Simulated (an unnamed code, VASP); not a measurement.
# Co4F: VASP beside the unnamed code

```xyz
5
Lattice="4.7941 0.0000 0.0000 -2.3970 4.1518 0.0000 0.0000 0.0000 3.7151" Properties=species:S:1:pos:R:3 pbc="T T T"
Co    2.3970    0.0000    1.8575
Co   -1.1985    2.0759    1.8575
Co    1.1985    2.0759    1.8575
Co    0.0000    0.0000    0.0000
F     0.0000    0.0000    1.8575
```

Alike in both runs: functional PBE; k mesh 6 × 6 × 6; occupations gaussian, width 0.1 eV; collinear spin.

The unnamed code relaxed the structure, and its values are those at the end. VASP's run is a single point on that final structure, the one shown.

|  | VASP | unnamed code |
| --- | --- | --- |
| version | VASP 6.6.1 | unnamed code |
| potentials or method | VASP PAW PBE potentials, release 64 (Co, F) | scalar-relativistic, plane waves, PAW |
| plane-wave cutoff (eV) | 520 | 420 |
| valence electrons in the cell | 43 | 75 |

The unnamed code gave:

```
gap on the k mesh at the Fermi level (eV)                     : none
pressure (GPa)                                                : 0.1
net moment per atom (μB)                                      : 1.60
size of the moment on the site where the two differ most (μB) : 1.79
```

Question: Which values does VASP return?

Answer: gap on the k mesh at the Fermi level (eV): none; pressure (GPa): -0.1; net moment per atom (μB): 1.59; size of the moment on the site where the two differ most (μB): 1.93.

Site moments also hang on the region over which each program counts them. A gap of «none» marks a metal or a gap that the smearing closes. The functional is the same, so the differences come from potentials, cutoffs and numerics. VASP's potentials hold 43 valence electrons a cell and the unnamed code's 75, so a difference there can come from the potentials and not from the codes.

Run times:

|  | VASP | unnamed code |
| --- | --- | --- |
| wall time | not given | 126 s |
| run on | 1 core | 1 thread |
| processor | Intel Xeon Platinum 8488C (Sapphire Rapids) | Arm Neoverse N1 |
| launch command | `mpirun -np 1 vasp_std > vasp.out` | `dft run input.yaml --threads 1 --pin off --max-ram 2560MiB --backend cpu --events-out ev --progress --plain --runs-dir out` |

Each run was timed once on a shared host, so it is rough. The unnamed code's time covers its whole relaxation, of 2 steps. The unnamed code was a development build.
